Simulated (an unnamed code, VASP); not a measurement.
Cu in VASP and in the unnamed code

```xyz
2
Lattice="2.7368 0.0000 0.0000 -1.3684 2.3702 0.0000 0.0000 0.0000 3.9481" Properties=species:S:1:pos:R:3 pbc="T T T"
Cu    0.0000    1.5801    0.9870
Cu    1.3684    0.7901    2.9611
```

Change from the starting cell: strain +0.080 along x and y, -0.040 along z, atoms carried along.

Alike in both runs: task single point; functional PBEsol; k mesh 24 × 24 × 12; occupations gaussian, width 0.15 eV; no spin polarisation.

|  | VASP | unnamed code |
| --- | --- | --- |
| version | VASP 6.6.1 | unnamed code |
| potentials or method | VASP PAW PBE potentials, release 64 (Cu) | scalar-relativistic, plane waves, PAW |
| plane-wave cutoff (eV) | 520 | 420 |
| valence electrons in the cell | 22 | 38 |

```tsv
	VASP	unnamed code	unnamed code less VASP
gap on the k mesh at the Fermi level (eV)	none	none	-
pressure (GPa)	-12.3	-13.1	-0.75
traceless stress, the component that is largest in VASP (GPa)	8.26	8.33	+0.066
```

VASP's potentials were made for PBE, not for PBEsol. A gap of «none» marks a metal or a gap that the smearing closes. VASP's potentials hold 22 valence electrons a cell and the unnamed code's 38, so a difference there can come from the potentials and not from the codes.

How long it took:

|  | VASP | unnamed code |
| --- | --- | --- |
| wall time | not given | 23 s |
| run on | 1 core | 1 thread |
| processor | Intel Xeon 8259CL | Arm Neoverse N1 |
| launch command | `mpirun -np 1 vasp_std > vasp.out` | `dft run input.yaml --threads 1 --pin off --max-ram 2560MiB --backend cpu --events-out ev --progress --plain --runs-dir out` |

Each run was timed once on a shared host, so it is rough. A run may also have computed things that aren't shown. The unnamed code was a development build. These times show the scale of the cost.
